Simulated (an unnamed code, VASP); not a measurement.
**TlBr in VASP and in the unnamed code**

File INCAR:

```
SYSTEM = TlBr
ALGO = Normal ; EDIFF = 1E-6
ENCUT = 500 ; GGA = PE
GGA_COMPAT = .FALSE. ; ISIF = 2
ISMEAR = -1 ; LASPH = .TRUE.
LCHARG = .FALSE. ; LREAL = .FALSE.
LWAVE = .FALSE. ; NBANDS = 17
NELM = 120 ; PREC = Accurate
SIGMA = 0.05
```

KPOINTS

```
k-points
0
G
  7 7 7
  0 0 0
```

File POSCAR:

```
TlBr
1.0
    4.0580590332      0.0000000000      0.0000000000
    0.0000000000      4.0580590332      0.0000000000
    0.0000000000      0.0000000000      4.0580590332
Tl Br
1 1
Direct
    0.0000000000      0.0000000000      0.0000000000
    0.5000000000      0.5000000000      0.5000000000
```

Contents of input.yaml:

```yaml
crystal:
  lattice:
    - [4.0580590332, 0.0, 0.0]
    - [0.0, 4.0580590332, 0.0]
    - [0.0, 0.0, 4.0580590332]
  atoms:
    - { symbol: Tl, position: [0.0, 0.0, 0.0] }
    - { symbol: Br, position: [0.5, 0.5, 0.5] }
hamiltonian:
  xc: pbe
  pseudopotentials: { kind: paw }
kpoints:
  mp_grid: { grid: [7, 7, 7] }
scf:
  occupations: { method: fermi_dirac, width: 0.05 }
output:
  forces: true
  stress: true
  eigenvalues: true
```

Alike in both runs: task single point; functional PBE; k mesh 7 × 7 × 7; occupations fermi-dirac, width 0.05 eV; no spin polarisation.

|  | VASP | unnamed code |
| --- | --- | --- |
| version | VASP 6.6.1 | unnamed code |
| potentials or method | VASP PAW PBE potentials, release 64 (Tl_d, Br) | unnamed-code PAW |
| plane-wave cutoff (eV) | 500 | 420 |
| valence electrons in the cell | 20 | 20 |

The unnamed code gave:

* gap on the k mesh at the Fermi level (eV): 2.37
* least direct gap on the mesh (eV): 2.37
* pressure (GPa): -0.1

**Question.** Estimate VASP's values.

**Answer.** gap on the k mesh at the Fermi level (eV): 2.38; least direct gap on the mesh (eV): 2.38; pressure (GPa): -0.1.

Neither program's run includes spin-orbit coupling. Noted on the unnamed code's run: odd divisions of the mesh miss points on the zone boundary, where band edges often lie, so the gap on the mesh can be too wide.

Run times:

- unnamed code: 1.1 s of wall time on 1 thread of an Intel Xeon at 2.3 GHz, started by `dft run input.yaml --threads 1 --pin off --max-ram 3584MiB --backend cpu --events-out ev --progress --plain --runs-dir out`.

Each run was timed once on a shared host, so it is rough. A run may also have computed things that aren't shown. The unnamed code was a development build.
